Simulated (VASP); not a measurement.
Write the native input for VASP 6.6.1 that does the following.

```yaml
Task: single point
Functional: PBEsol
Potentials_or_basis: VASP PAW PBE potentials, release 64 (Nb_sv, P)
Cutoff: 500 eV
k_mesh: 20 × 20 × 20
Occupations: gaussian, width 0.15 eV
Spin: no spin polarisation
Dipole_correction: no
Further_INCAR_settings: ALGO = Normal; EDIFF = 1e-06; NBANDS = 26
```

The structure of NbP lies in POSCAR:

```
NbP
1.0
   -1.5273150170      1.5273150170      5.6451939432
    1.5273150170     -1.5273150170      5.6451939432
    1.5273150170      1.5273150170     -5.6451939432
Nb P
2 2
Direct
    0.7501874488      0.7501874488      0.0000000000
    0.5001874488      0.0001874488      0.5000000000
    0.3324411262      0.3324411262      0.0000000000
    0.0824411262      0.5824411262      0.5000000000
```

This cell differs from its parent crystal: strain -0.080 along x and y, +0.000 along z.

The input as run:

INCAR

```
  PREC = Accurate
  ENCUT = 500
  EDIFF = 1E-6
  ISMEAR = 0
  SIGMA = 0.15
  LREAL = False
  LASPH = True
  NELM = 120
  ALGO = Normal
  ISIF = 2
  LWAVE = False
  LCHARG = False
  GGA = PS
  NBANDS = 26
  GGA_COMPAT = False
```

KPOINTS

```
regular mesh
0
Gamma
  20 20 20
```

Potentials or basis: VASP PAW PBE potentials, release 64 (Nb_sv, P).

Launch:

```bash
$ cat potpaw_PBE.64/Nb_sv/POTCAR potpaw_PBE.64/P/POTCAR > POTCAR
$ mpirun -np 1 vasp_std > vasp.out
```

Results of the run:

The pressure is 51.6 GPa, the largest force is 1.172 eV/Å and the band gap on the k mesh is zero (bands 18 and 19 overlap by 0.69 eV).

Caveat: the cell differs from its parent crystal (strain -0.080 along x and y, +0.000 along z); the stress differs along the axes, from 30 to 62 GPa; the PAW data sets were made with another functional, which shifts forces and pressure a little.

Wall time 28 min on 1 thread of Intel(R) Xeon(R) Platinum 8488C (Sapphire Rapids), on a shared host, peak memory 0.85 GiB.
